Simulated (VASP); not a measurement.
Here is a VASP 6.6.1 calculation.

Contents of INCAR:

```
SYSTEM = CsI
PREC     = Accurate       ! precision mode
ENCUT    = 500            ! plane-wave cutoff, eV
EDIFF    = 1E-6           ! SCF threshold, eV
ISMEAR   = 0              ! smearing method
SIGMA    = 0.01           ! smearing width, eV
LREAL    = .FALSE.        ! projectors in reciprocal space
LASPH    = .TRUE.         ! aspherical terms in the spheres
NELM     = 120            ! most SCF steps
ALGO     = Normal         ! electronic algorithm
ISIF     = 2              ! what is computed and relaxed
LWAVE    = .FALSE.        ! write WAVECAR
LCHARG   = .FALSE.        ! write CHGCAR
GGA      = CA             ! functional
NBANDS   = 15             ! bands
GGA_COMPAT= .FALSE.
```

KPOINTS

```
regular mesh
0
G
  6 6 6
  0 0 0
```

Contents of POSCAR:

```
CsI
1.0
    0.0000000000      3.9050812520      3.9050812520
    3.9050812520      0.0000000000      3.9050812520
    3.9050812520      3.9050812520      0.0000000000
Cs I
1 1
Direct
    0.0000000000      0.0000000000      0.0000000000
    0.5000000000      0.5000000000      0.5000000000
```

Potentials or basis: VASP PAW LDA potentials, release 64 (Cs_sv, I).

Run with:

```bash
$ cat potpaw_LDA.64/Cs_sv/POTCAR potpaw_LDA.64/I/POTCAR > POTCAR
$ mpirun -np 1 vasp_std > vasp.out
```

Q: What does it give for the pressure?

A: -1.3 GPa.

Q: What does it give for the band gap on the k mesh?

A: 3.54 eV.

Caveat: spin-orbit coupling is left out, which moves the levels of the heavy elements.

The LDA single point behind this (2 atoms in its input) took 12 s of wall time on one MPI rank of Intel Xeon 6975P-C (Granite Rapids). The host was shared with other jobs.
